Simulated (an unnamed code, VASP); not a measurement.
**NbN in VASP and in the unnamed code**

```
Nb N
1.0
     0.00000    2.19450    2.19450
     2.19450    0.00000    2.19450
     2.19450    2.19450    0.00000
Nb N
1 1
Direct
  0.50000 0.50000 0.50000
  0.00000 0.00000 0.00000
```

Alike in both runs: task single point; functional LDA; k mesh 7 × 7 × 7; occupations gaussian, width 0.05 eV; collinear spin; Hubbard terms Nb d U = 3.0 eV.

```csv
,VASP,unnamed code
version,VASP 6.6.1,unnamed code
potentials or method,"VASP PAW LDA potentials, release 64 (Nb_sv, N)","scalar-relativistic, plane waves, PAW"
plane-wave cutoff (eV),600,420
valence electrons in the cell,18,18
```

VASP gave:

- gap on the k mesh at the Fermi level (eV): none
- pressure (GPa): -0.5
- traceless stress, the component that is largest in VASP (GPa): 0.00

Problem. Estimate the unnamed code's values.

Solution. gap on the k mesh at the Fermi level (eV): none; pressure (GPa): -5.8; traceless stress, the component that is largest in VASP (GPa): -0.07.

LDA's correlation is that of Perdew and Zunger in VASP and of Perdew and Wang (1992) in the unnamed code. The programs project onto different local orbitals, so the same U acts differently, and such runs can settle in different states. A gap of «none» marks a metal or a gap that the smearing closes. The unnamed code's warnings: filled band counts differ across k points, negative dielectric reading, seeded moment not kept, specified occupation not kept, symmetry narrowed by occupation matrices.

How long it took:

- unnamed code: 8.3 s of wall time on 2 threads of an Intel Xeon Platinum 8488C (Sapphire Rapids), started by `dft run input.yaml --threads 2 --pin off --max-ram 3072MiB --backend cpu --events-out ev --progress --plain --runs-dir out`.

Each run was timed once on a host shared with other jobs, which can slow it. A run may also have computed things that aren't shown. The unnamed code was a development build. These times show the scale of the cost.
